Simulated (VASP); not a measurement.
# MgS3 (P-6m2) in VASP: relaxation of cell and atoms with PBE

Aim: the relaxation of cell and atoms of MgS3 with PBE.

All numbers are computed with VASP 6.6.1; they aren't measurements. Logs are shortened: lines on timing, memory, paths and dates and some standing lists are left out, and cuts for length are marked.

**1. The cell of the first run**

It takes space group P-6m2 (No. 187, hexagonal). The conventional cell has a = 4.427 Å, b = 4.427 Å, c = 5.067 Å, α = 90.00°, β = 90.00°, γ = 120.00°. Within 3.3 Å of Mg (site symmetry -6m2) lie 5 S at 2.53 to 2.56 Å. Within 3.3 Å of S (site symmetry -6m2) lie 5 S at 2.53 to 2.56 Å. S (site symmetry -6m2) has 2 Mg at 2.53 Å and 3 S at 2.56 Å within 3.3 Å. Within 3.3 Å of S (site symmetry -6m2) lie 2 S at 2.53 Å and 3 Mg at 2.56 Å.

The cell was built from a structure type or drawn by symmetry, and may not be a known phase.

**2. Relaxation of cell and atoms, PBE**

File INCAR:

```
SYSTEM = MgS3
PREC = Accurate ; ENCUT = 600
EDIFF = 1E-7 ; ISMEAR = 0
SIGMA = 0.1 ; LREAL = .False.
LASPH = .True. ; NELM = 120
ALGO = Normal ; ISIF = 3
LWAVE = .False. ; LCHARG = .False.
GGA = PE ; IBRION = 2
NSW = 100 ; EDIFFG = -0.01
GGA_COMPAT = .False. ; NELMIN = 4
```

File KPOINTS:

```
Automatic mesh
0
Gamma
  12 12 10
  0 0 0
```

File POSCAR:

```
MgS3
1.0
    4.4273618474      0.0000000000      0.0000000000
   -2.2136809237      3.8342078316      0.0000000000
    0.0000000000      0.0000000000      5.0670738879
Mg S
1 3
Direct
    0.6666666667      0.3333333333      0.5000000000
    0.3333333333      0.6666666667      0.0000000000
    0.6666666667      0.3333333333      0.0000000000
    0.3333333333      0.6666666667      0.5000000000
```

Potentials or basis: VASP PAW PBE potentials, release 64 (Mg, S).

The run is started by

```console
$ cat potpaw_PBE.64/Mg/POTCAR potpaw_PBE.64/S/POTCAR > POTCAR
$ mpirun -np 1 vasp_std > vasp.out
```

OUTCAR:

```text
SYSTEM = MgS3
   PREC = Accurate
   ENCUT = 600
   EDIFF = 1E-7
   ISMEAR = 0
   LREAL = .False.
   LASPH = .True.
   NELM = 120
   ISIF = 3
   GGA = PE
   IBRION = 2
   NSW = 100
   EDIFFG = -0.01
   NELMIN = 4

 ion  position               nearest neighbor table
   1  0.667  0.333  0.500-   3 2.53   3 2.53   4 2.56   4 2.56   4 2.56
   2  0.333  0.667  0.000-   4 2.53   4 2.53   3 2.56   3 2.56   3 2.56
   3  0.667  0.333  0.000-   1 2.53   1 2.53   2 2.56   2 2.56   2 2.56
   4  0.333  0.667  0.500-   2 2.53   2 2.53   1 2.56   1 2.56   1 2.56

  LATTYP: Found a hexagonal cell.
 ALAT       =     4.4273618474
 C/A-ratio  =     1.1444905708

  Lattice vectors:

 A1 = (   4.4273618474,   0.0000000000,   0.0000000000)
 A2 = (  -2.2136809237,   3.8342078316,   0.0000000000)
 A3 = (   0.0000000000,   0.0000000000,   5.0670738879)

Analysis of symmetry for initial positions (statically):
=====================================================================
 Subroutine PRICEL returns:
 Original cell was already a primitive cell.

 Routine SETGRP: Setting up the symmetry group for a
 hexagonal supercell.

 Subroutine GETGRP returns: Found 12 space group operations
 (whereof 12 operations were pure point group operations)
 out of a pool of 24 trial point group operations.

The static configuration has the point symmetry D_3h.

Analysis of symmetry for dynamics (positions and initial velocities):
=====================================================================
 Subroutine PRICEL returns:
 Original cell was already a primitive cell.

 Routine SETGRP: Setting up the symmetry group for a
 hexagonal supercell.

 Subroutine GETGRP returns: Found 12 space group operations
 (whereof 12 operations were pure point group operations)
 out of a pool of 24 trial point group operations.

The dynamic configuration has the point symmetry D_3h.

 Subroutine INISYM returns: Found 12 space group operations
 (whereof 12 operations are pure point group operations),
 and found     1 'primitive' translations

----------------------------------------------------------------------------------------

                                     Primitive cell

  volume of cell :      86.0157

  direct lattice vectors                    reciprocal lattice vectors
     4.427361847  0.000000000  0.000000000     0.225868143  0.130405033  0.000000000
    -2.213680924  3.834207832  0.000000000     0.000000000  0.260810067  0.000000000
     0.000000000  0.000000000  5.067073888     0.000000000  0.000000000  0.197352559

  length of vectors
     4.427361847  4.427361847  5.067073888     0.260810067  0.260810067  0.197352559

  position of ions in fractional coordinates (direct lattice)
     0.666666667  0.333333333  0.500000000
     0.333333333  0.666666667  0.000000000
     0.666666667  0.333333333  0.000000000
     0.333333333  0.666666667  0.500000000

  ion indices of the primitive-cell ions
   primitive index   ion index
                 1           1
                 2           2
                 3           3
                 4           4

----------------------------------------------------------------------------------------

 KPOINTS: Automatic mesh

Automatic generation of k-mesh.
 Grid dimensions read from file:
 generate k-points for:   12   12   10

 Generating k-lattice:

  Cartesian coordinates                     Fractional coordinates (reciprocal lattice)
     0.018822345  0.010867086  0.000000000     0.083333333 -0.000000000  0.000000000
     0.000000000  0.021734172  0.000000000     0.000000000  0.083333333  0.000000000
     0.000000000  0.000000000  0.019735256     0.000000000  0.000000000  0.100000000

  Length of vectors
     0.021734172  0.021734172  0.019735256

  Shift w.r.t. Gamma in fractional coordinates (k-lattice)
     0.000000000  0.000000000  0.000000000

 Subroutine IBZKPT returns following result:
 ===========================================

 Found    114 irreducible k-points:

 Following reciprocal coordinates:
            Coordinates               Weight
  0.000000  0.000000  0.000000      1.000000
  0.083333  0.000000  0.000000      6.000000
  0.166667  0.000000  0.000000      6.000000
  0.250000  0.000000  0.000000      6.000000
  0.333333 -0.000000  0.000000      6.000000
  0.416667  0.000000  0.000000      6.000000
[... 16 lines left out ...]
  0.250000  0.000000  0.100000     12.000000
  0.333333 -0.000000  0.100000     12.000000
 [... further k-points ...]
   k-points           NKPTS =    114   k-points in BZ     NKDIM =    114   number of bands    NBANDS=     14
   number of dos      NEDOS =    301   number of ions     NIONS =      4
   total plane-waves  NPLWV =  51840
   dimension x,y,z NGX =    36 NGY =   36 NGZ =   40
   dimension x,y,z NGXF=    72 NGYF=   72 NGZF=   80
   ions per type =               1   3
   NGX,Y,Z   is equivalent  to a cutoff of  13.52, 13.52, 13.12 a.u.
   NGXF,Y,Z  is equivalent  to a cutoff of  27.04, 27.04, 26.25 a.u.
 SYSTEM =  MgS3
   PREC   = accura    normal or accurate (medium, high low for compatibility)
   ISTART =      0    job   : 0-new  1-cont  2-samecut
   ICHARG =      2    charge: 1-file 2-atom 10-const
   ISPIN  =      1    spin polarized calculation?
   LNONCOLLINEAR =      F non collinear calculations
   LSORBIT =      F    spin-orbit coupling
   LASPH  =      T    aspherical Exc in radial PAW
   ENCUT  =  600.0 eV  44.10 Ry    6.64 a.u.   8.84  8.84 10.12*2*pi/ulx,y,z
   NELM   =    120;   NELMIN=  4; NELMDL= -5     # of ELM steps
   EDIFF  = 0.1E-06   stopping-criterion for ELM
   LREAL  =      F    real-space projection
   EDIFFG = -.1E-01   stopping-criterion for IOM
   NSW    =    100    number of steps for IOM
   IBRION =      2    ionic relax: 0-MD 1-quasi-New 2-CG
   NFREE  =      1    steps in history (QN), initial steepest desc. (CG)
   ISIF   =      3    stress and relaxation
   ISYM   =      2    0-nonsym 1-usesym 2-fastsym
   POTIM  = 0.5000    time-step for ionic-motion
   TEBEG  =    0.0;   TEEND  =   0.0 temperature during run
   PSTRESS=    0.0 pullay stress
   NELECT =      20.0000    total number of electrons
   NUPDOWN=      -1.0000    fix difference up-down
   EMIN   =  10.00;   EMAX   =-10.00  energy-range for DOS
   EFERMI =   0.00;   METHOD = LEGACY
   ISMEAR =     0;   SIGMA  =   0.10  broadening in eV -4-tet -1-fermi 0-gaus
   EFERMI_NEDOS =   21; number of points for ismear=-14 and -15
   IALGO  =     38    algorithm
   IMIX   =      4    mixing-type and parameters
     AMIX     =   0.40;   BMIX     =  1.00
     AMIX_MAG =   1.60;   BMIX_MAG =  1.00
  volume/ion in A,a.u.               =      21.50       145.12
  Fermi-wavevector in a.u.,A,eV,Ry     =   1.006682  1.902353 13.788255  1.013408
  Thomas-Fermi vector in A             =   2.139439
   LORBIT       =      0    0 simple, 1 ext, 2 COOP (PROOUT), +10 PAW based schemes
   GGA     = PE    functional components
   LHFCALC =     F    Hartree Fock is set to
   AEXX    =    0.0000 exact exchange contribution
   IVDW    =     0    specifies the selected vdW correction
   LEPSILON=     F    determine dielectric tensor
   LRPA    =     F    only Hartree local field effects (RPA)
 conjugate gradient relaxation of ions
 non-spin polarized calculation
 Gauss-broadening in eV      SIGMA  =   0.10
  energy-cutoff  :      600.00
  volume of cell :       86.02
 maximum number of plane-waves:      2910
 NGX is ok and might be reduce to    36
   NGX = 17   NGY = 17   NGZ = 21

--------------------------------------- Ionic step        1  -------------------------------------------

 number of electron      19.9999996 magnetization

 Free energy of the ion-electron system (eV)
  ---------------------------------------------------
  ext. energy  EPLUGINS =         0.00000000
  ---------------------------------------------------
  free energy    TOTEN  =       -14.76179725 eV

  energy without entropy =      -14.74892796  energy(sigma->0) =      -14.75536260

------------------------ aborting loop because EDIFF is reached ----------------------------------------

  FORCE on cell =-STRESS in cart. coord.  units (eV):
  Direction    XX          YY          ZZ          XY          YZ          ZX
  --------------------------------------------------------------------------------------
  -------------------------------------------------------------------------------------
  Total       -0.7130638     -0.7130638      1.0564327     -0.0000000     -0.0000000     -0.0000000
  in kB      -13.2819263    -13.2819263     19.6777084     -0.0000000     -0.0000000     -0.0000000
  external PRESSURE =      -2.2953814 kB  Pullay stress =       0.0000000 kB
[... 137 lines left out ...]
  energy  without entropy=      -14.7700749912  energy(sigma->0) =      -14.77585619

--------------------------------------- Ionic step        5  -------------------------------------------

 number of electron      19.9999999 magnetization

 Free energy of the ion-electron system (eV)
  ---------------------------------------------------
  ext. energy  EPLUGINS =         0.00000000
  ---------------------------------------------------
  free energy    TOTEN  =       -14.78183156 eV

  energy without entropy =      -14.77054170  energy(sigma->0) =      -14.77618663

 E-fermi :   3.8907     XC(G=0):  -8.9609

 val. band max:        3.8717478443   @ k =   0.0833   0.0000   0.0000
 cond. band min:       3.8919951490   @ k =   0.3333   0.1667   0.4000
 fundamental gap:      0.0202473047
 Fermi energy:         3.8907165009

 k-point     1 :       0.0000    0.0000    0.0000
  band No.  band energies     occupation
      1     -11.4394      2.00000
      2      -8.3223      2.00000
      3      -5.9565      2.00000
      4      -2.5800      2.00000
      5      -0.9866      2.00000
      6      -0.9866      2.00000
      7       1.7246      2.00000
      8       1.7246      2.00000
      9       1.7997      2.00000
     10       3.7476      1.95705
     11       3.7476      1.95705
     12       5.8467      0.00000
     13       7.2652      0.00000
     14       9.9154      0.00000
[... 375 lines left out ...]
 k-point    24 :       0.3333   -0.0000    0.1000
  band No.  band energies     occupation
      1     -10.7995      2.00000
      2      -8.5976      2.00000
      3      -7.1784      2.00000
      4      -1.9144      2.00000
      5      -1.5111      2.00000
      6      -0.4402      2.00000
      7       0.6483      2.00000
      8       1.3477      2.00000
      9       1.5508      2.00000
     10       4.1122      0.00173
     11       5.3229      0.00000
     12       6.8923      0.00000
     13       7.3748      0.00000
     14       9.3978      0.00000

 [... further k-points ...]

------------------------ aborting loop because EDIFF is reached ----------------------------------------

  FORCE on cell =-STRESS in cart. coord.  units (eV):
  Direction    XX          YY          ZZ          XY          YZ          ZX
  --------------------------------------------------------------------------------------
  -------------------------------------------------------------------------------------
  Total        0.0125764      0.0125764      0.0151772      0.0000000     -0.0000000     -0.0000000
  in kB        0.2367151      0.2367151      0.2856694      0.0000000     -0.0000000     -0.0000000
  external PRESSURE =       0.2530332 kB  Pullay stress =       0.0000000 kB
[... 19 lines left out ...]
  FREE ENERGIE OF THE ION-ELECTRON SYSTEM (eV)
  ---------------------------------------------------
  free  energy   TOTEN  =       -14.7818315631 eV

  energy  without entropy=      -14.7705417019  energy(sigma->0) =      -14.77618663

 reached required accuracy - stopping structural energy minimisation
```

Wall time 12 min (1 thread of Intel Xeon 8259CL, shared host); peak memory 0.34 GiB.

What came out:

```yaml
Free_energy: -14.7818 eV
Relaxed_volume: 21.28 Å³/atom
Relaxed_cell: a = 4.370 Å, b = 4.370 Å, c = 5.147 Å, α = 90.00°, β = 90.00°, γ = 120.00°
Space_group_after_relaxing_to_0.1_Å: P-6m2 (No. 187)
Energy_gained_by_relaxing: 5.0 meV/atom
Ionic_steps: 5
Pressure_after_relaxing: 0.0 GPa
Band_gap_on_the_k_mesh: zero (bands 10 and 11 overlap by 1.73 eV)
```

The path:
```tsv
step	energy change (eV)	largest force (eV/Å)	pressure (GPa)	volume (Å³)
1	0.0000	0.0000	-0.23	86.02
2	-0.0184	0.0000	-0.21	85.62
3	-0.0198	0.0000	-0.20	85.49
4	-0.0198	0.0000	-0.20	85.48
5	-0.0200	0.0000	0.03	85.12
```

Final structure:
```
Mg S
1.0
     4.37010    0.00000    0.00000
    -2.18505    3.78461    0.00000
     0.00000    0.00000    5.14668
Mg S
1 3
Direct
  0.66667 0.33333 0.50000
  0.33333 0.66667 0.00000
  0.66667 0.33333 0.00000
  0.33333 0.66667 0.50000
```
